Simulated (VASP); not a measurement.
# ZrS2 in VASP: single point with PBE+D3(BJ)

Aim: the single point of ZrS2 with PBE+D3(BJ).

All numbers are computed with VASP 6.6.1; they aren't measurements. Logs are shortened: lines on timing, memory, paths and dates and some standing lists are left out, and cuts for length are marked.

## (1) The cell of the first run

The cell holds a slab with vacuum, 6 atoms: a = 3.649 Å, b = 3.649 Å, c = 23.334 Å, α = 90.00°, β = 90.00°, γ = 120.00°.

## (2) Single point, PBE+D3(BJ)

Contents of INCAR:

```
  PREC = Accurate
  ENCUT = 400
  EDIFF = 1E-6
  ISMEAR = 0
  SIGMA = 0.05
  LREAL = F
  LASPH = T
  NELM = 120
  ALGO = Normal
  ISIF = 2
  LWAVE = F
  LCHARG = F
  LDIPOL = T
  IDIPOL = 3
  DIPOL = 0.5 0.5 0.387
  GGA = PE
  IVDW = 12
  NBANDS = 33
  GGA_COMPAT = F
  NELMDL = -8
```

Contents of KPOINTS:

```
regular mesh
0
Gamma
  14 14 1
```

Contents of POSCAR:

```
ZrS2
1.0
    3.6488395577      0.0000000000      0.0000000000
   -1.8244197788      3.1599877513      0.0000000000
    0.0000000000      0.0000000000     23.3343036499
S Zr
4 2
Direct
    0.6666666667      0.3333333333      0.1928491232
    0.3333333333      0.6666666667      0.3178647170
    0.5000000000      1.0000000000      0.4567160857
    0.1666666667      1.3333333333      0.5817316794
    0.0000000000      0.0000000000      0.2553569201
   -0.1666666667      0.6666666667      0.5192238825
```

Potentials or basis: VASP PAW PBE potentials, release 64 (S, Zr_sv).

Started as:

```bash
$ cat potpaw_PBE.64/S/POTCAR potpaw_PBE.64/Zr_sv/POTCAR > POTCAR
$ mpirun -np 1 vasp_std > vasp.out
```

OUTCAR:

```text
PREC = Accurate
   ENCUT = 400
   EDIFF = 1E-6
   ISMEAR = 0
   LREAL = F
   LASPH = T
   NELM = 120
   ISIF = 2
   GGA = PE
   IVDW = 12
   NELMDL = -8
 IVDW          = 12

 ion  position               nearest neighbor table
   1  0.667  0.333  0.193-   5 2.56   5 2.56   5 2.56
   2  0.333  0.667  0.318-   5 2.56   5 2.56   5 2.56
   3  0.500  0.000  0.457-   6 2.56   6 2.56   6 2.56
   4  0.167  0.333  0.582-   6 2.56   6 2.56   6 2.56
   5  0.000  0.000  0.255-   1 2.56   2 2.56   2 2.56   1 2.56   1 2.56   2 2.56
   6  0.833  0.667  0.519-   3 2.56   3 2.56   3 2.56   4 2.56   4 2.56   4 2.56

  LATTYP: Found a hexagonal cell.
 ALAT       =     3.6488395577
 C/A-ratio  =     6.3949930604

  Lattice vectors:

 A1 = (   3.6488395577,   0.0000000000,   0.0000000000)
 A2 = (  -1.8244197788,   3.1599877513,   0.0000000000)
 A3 = (   0.0000000000,   0.0000000000,  23.3343036499)

Analysis of symmetry for initial positions (statically):
=====================================================================
 Subroutine PRICEL returns:
 Original cell was already a primitive cell.

 Routine SETGRP: Setting up the symmetry group for a
 hexagonal supercell.

 Subroutine GETGRP returns: Found  4 space group operations
 (whereof  2 operations were pure point group operations)
 out of a pool of 24 trial point group operations.

The static configuration has the point symmetry C_1h.
 The point group associated with its full space group is C_2h.

Analysis of symmetry for dynamics (positions and initial velocities):
=====================================================================
 Subroutine PRICEL returns:
 Original cell was already a primitive cell.

 Routine SETGRP: Setting up the symmetry group for a
 hexagonal supercell.

 Subroutine GETGRP returns: Found  4 space group operations
 (whereof  2 operations were pure point group operations)
 out of a pool of 24 trial point group operations.

The dynamic configuration has the point symmetry C_1h.
 The point group associated with its full space group is C_2h.

 Subroutine INISYM returns: Found  4 space group operations
 (whereof  2 operations are pure point group operations),
 and found     1 'primitive' translations

----------------------------------------------------------------------------------------

                                     Primitive cell

  volume of cell :     269.0512

  direct lattice vectors                    reciprocal lattice vectors
     3.648839558  0.000000000  0.000000000     0.274059734  0.158228461  0.000000000
    -1.824419779  3.159987751  0.000000000     0.000000000  0.316456923  0.000000000
     0.000000000  0.000000000 23.334303650     0.000000000  0.000000000  0.042855361

  length of vectors
     3.648839558  3.648839558 23.334303650     0.316456923  0.316456923  0.042855361

  position of ions in fractional coordinates (direct lattice)
     0.666666667  0.333333333  0.192849123
     0.333333333  0.666666667  0.317864717
     0.500000000  0.000000000  0.456716086
     0.166666667  0.333333333  0.581731679
     0.000000000  0.000000000  0.255356920
     0.833333333  0.666666667  0.519223883

  ion indices of the primitive-cell ions
   primitive index   ion index
                 1           1
                 2           2
                 3           3
                 4           4
                 5           5
                 6           6

----------------------------------------------------------------------------------------

 KPOINTS: regular mesh

Automatic generation of k-mesh.
 Grid dimensions read from file:
 generate k-points for:   14   14    1

 Generating k-lattice:

  Cartesian coordinates                     Fractional coordinates (reciprocal lattice)
     0.019575695  0.011302033  0.000000000     0.071428571 -0.000000000  0.000000000
     0.000000000  0.022604066  0.000000000     0.000000000  0.071428571  0.000000000
     0.000000000  0.000000000  0.042855361     0.000000000  0.000000000  1.000000000

  Length of vectors
     0.022604066  0.022604066  0.042855361

  Shift w.r.t. Gamma in fractional coordinates (k-lattice)
     0.000000000  0.000000000  0.000000000

 Subroutine IBZKPT returns following result:
 ===========================================

 Found     57 irreducible k-points:

 Following reciprocal coordinates:
            Coordinates               Weight
  0.000000  0.000000  0.000000      1.000000
  0.071429  0.000000  0.000000      4.000000
  0.000000  0.071429  0.000000      2.000000
  0.142857  0.000000  0.000000      4.000000
  0.000000  0.142857  0.000000      2.000000
  0.214286 -0.000000  0.000000      4.000000
[... 16 lines left out ...]
 -0.285714  0.214286  0.000000      4.000000
  0.285714  0.071429  0.000000      4.000000
 [... further k-points ...]
   k-points           NKPTS =     57   k-points in BZ     NKDIM =     57   number of bands    NBANDS=     33
   number of dos      NEDOS =    301   number of ions     NIONS =      6
   total plane-waves  NPLWV =  92160
   dimension x,y,z NGX =    24 NGY =   24 NGZ =  160
   dimension x,y,z NGXF=    48 NGYF=   48 NGZF=  320
   ions per type =               4   2
   NGX,Y,Z   is equivalent  to a cutoff of  10.93, 10.93, 11.40 a.u.
   NGXF,Y,Z  is equivalent  to a cutoff of  21.87, 21.87, 22.80 a.u.
 SYSTEM =  unknown system
   PREC   = accura    normal or accurate (medium, high low for compatibility)
   ISTART =      0    job   : 0-new  1-cont  2-samecut
   ICHARG =      2    charge: 1-file 2-atom 10-const
   ISPIN  =      1    spin polarized calculation?
   LNONCOLLINEAR =      F non collinear calculations
   LSORBIT =      F    spin-orbit coupling
   LASPH  =      T    aspherical Exc in radial PAW
   ENCUT  =  400.0 eV  29.40 Ry    5.42 a.u.   5.95  5.95 38.05*2*pi/ulx,y,z
   NELM   =    120;   NELMIN=  2; NELMDL= -8     # of ELM steps
   EDIFF  = 0.1E-05   stopping-criterion for ELM
   LREAL  =      F    real-space projection
   EDIFFG = 0.1E-04   stopping-criterion for IOM
   NSW    =      0    number of steps for IOM
   IBRION =     -1    ionic relax: 0-MD 1-quasi-New 2-CG
   NFREE  =      0    steps in history (QN), initial steepest desc. (CG)
   ISIF   =      2    stress and relaxation
   ISYM   =      2    0-nonsym 1-usesym 2-fastsym
   POTIM  = 0.5000    time-step for ionic-motion
   TEBEG  =    0.0;   TEEND  =   0.0 temperature during run
   PSTRESS=    0.0 pullay stress
   NELECT =      48.0000    total number of electrons
   NUPDOWN=      -1.0000    fix difference up-down
   EMIN   =  10.00;   EMAX   =-10.00  energy-range for DOS
   EFERMI =   0.00;   METHOD = LEGACY
   ISMEAR =     0;   SIGMA  =   0.05  broadening in eV -4-tet -1-fermi 0-gaus
   EFERMI_NEDOS =   21; number of points for ismear=-14 and -15
   IALGO  =     38    algorithm
   IMIX   =      4    mixing-type and parameters
     AMIX     =   0.40;   BMIX     =  1.00
     AMIX_MAG =   1.60;   BMIX_MAG =  1.00
  volume/ion in A,a.u.               =      44.84       302.61
  Fermi-wavevector in a.u.,A,eV,Ry     =   0.921602  1.741576 11.556120  0.849351
  Thomas-Fermi vector in A             =   2.047037
   LORBIT       =      0    0 simple, 1 ext, 2 COOP (PROOUT), +10 PAW based schemes
   GGA     = PE    functional components
   LHFCALC =     F    Hartree Fock is set to
   AEXX    =    0.0000 exact exchange contribution
   IVDW    =    12    specifies the selected vdW correction
   LEPSILON=     F    determine dielectric tensor
   LRPA    =     F    only Hartree local field effects (RPA)
 non-spin polarized calculation
 Gauss-broadening in eV      SIGMA  =   0.05
  energy-cutoff  :      400.00
  volume of cell :      269.05
 maximum number of plane-waves:      4934
   NGX = 11   NGY = 11   NGZ = 77

 dipolmoment           0.000000      0.000000      0.000073 electrons x Angstroem

 number of electron      48.0000011 magnetization

 dipolmoment           0.000000      0.000000     -0.000003 electrons x Angstroem

 Free energy of the ion-electron system (eV)
  ---------------------------------------------------
  ext. energy  EPLUGINS =         0.00000000
  ---------------------------------------------------
  free energy    TOTEN  =       -42.82644929 eV

  energy without entropy =      -42.82644929  energy(sigma->0) =      -42.82644929

 E-fermi :  -0.6099     XC(G=0):  -5.2781

 val. band max:       -0.8574276474   @ k =   0.0000   0.0000   0.0000
 cond. band min:       0.1631410194   @ k =   0.5000   0.0000   0.0000
 fundamental gap:      1.0205686668
 Fermi energy:        -0.6098952323

 k-point     1 :       0.0000    0.0000    0.0000
  band No.  band energies     occupation
      1     -49.7190      2.00000
      2     -49.7190      2.00000
      3     -27.7876      2.00000
      4     -27.7875      2.00000
      5     -27.6287      2.00000
      6     -27.6287      2.00000
[... 25 lines left out ...]
     32       4.3422      0.00000
     33       4.3590      0.00000

 k-point     2 :       0.0714    0.0000    0.0000
  band No.  band energies     occupation
      1     -49.7180      2.00000
      2     -49.7180      2.00000
      3     -27.7846      2.00000
      4     -27.7845      2.00000
      5     -27.6423      2.00000
      6     -27.6423      2.00000
[... 25 lines left out ...]
     32       4.1209      0.00000
     33       4.3184      0.00000
[... 754 lines left out ...]
     32       3.9565      0.00000
     33       4.1079      0.00000

 k-point    24 :       0.2857    0.0714    0.0000
  band No.  band energies     occupation
      1     -49.7041      2.00000
      2     -49.7040      2.00000
      3     -27.8262      2.00000
      4     -27.8262      2.00000
      5     -27.7422      2.00000
      6     -27.7421      2.00000
[... 25 lines left out ...]
     32       4.1452      0.00000
     33       4.4682      0.00000

 [... further k-points ...]

------------------------ aborting loop because EDIFF is reached ----------------------------------------

 vacuum level on the upper side and lower side of the slab       (xc-potential included)        -0.118        -0.121

 Edisp (eV)   -1.72211

 E8    (eV) :    -0.7537

  FORCE on cell =-STRESS in cart. coord.  units (eV):
  Direction    XX          YY          ZZ          XY          YZ          ZX
  --------------------------------------------------------------------------------------
  -------------------------------------------------------------------------------------
  Total      -0.37042    -0.34066    -0.33470    -0.00000     0.19226     0.00000
  in kB      -2.20583    -2.02862    -1.99313    -0.00000     1.14491     0.00000
  external pressure =       -2.08 kB  Pullay stress =        0.00 kB

 VOLUME and BASIS-vectors are now :
 -----------------------------------------------------------------------------
  energy-cutoff  :      400.00
  volume of cell :      269.05
      direct lattice vectors                 reciprocal lattice vectors
     3.648839558  0.000000000  0.000000000     0.274059734  0.158228461  0.000000000
    -1.824419779  3.159987751  0.000000000     0.000000000  0.316456923  0.000000000
     0.000000000  0.000000000 23.334303650     0.000000000  0.000000000  0.042855361

 POSITION                                       TOTAL-FORCE (eV/Angst)
 -----------------------------------------------------------------------------------
      1.82442      1.05333      4.50000        -0.000000     -0.007817     -0.003555
     -0.00000      2.10666      7.41715        -0.000000     -0.034088     -0.004396
      1.82442      0.00000     10.65715         0.000000      0.034088      0.004396
      0.00000      1.05333     13.57430         0.000000      0.007817      0.003555
      0.00000      0.00000      5.95858        -0.000000     -0.001754      0.044523
      1.82442      2.10666     12.11573         0.000000      0.001754     -0.044523
 -----------------------------------------------------------------------------------
    total drift:                                0.000000     -0.000000     -0.000117

  FREE ENERGIE OF THE ION-ELECTRON SYSTEM (eV)
  ---------------------------------------------------
  free  energy   TOTEN  =       -44.5485563334 eV

  energy  without entropy=      -44.5485563334  energy(sigma->0) =      -44.54855633

 vacuum level on the upper side and lower side of the slab         5.437         5.435
```

Wall time 8.1 min (1 thread of Intel Xeon Platinum 8259CL at 2.50GHz (Skylake/Cascade Lake), shared host); peak memory 0.46 GiB.

Results:

```
Free energy                : -44.5486 eV
Largest force              : 0.045 eV/Å
Band gap on the k mesh     : 1.02 eV (least direct gap 1.67 eV)
Dispersion energy per atom : -0.287 eV
```

Forces on the atoms (eV/Å):
```
S    0.000 -0.008 -0.004
S    0.000 -0.034 -0.004
S    0.000  0.034  0.004
S    0.000  0.008  0.004
Zr   0.000 -0.002  0.045
Zr   0.000  0.002 -0.045
```
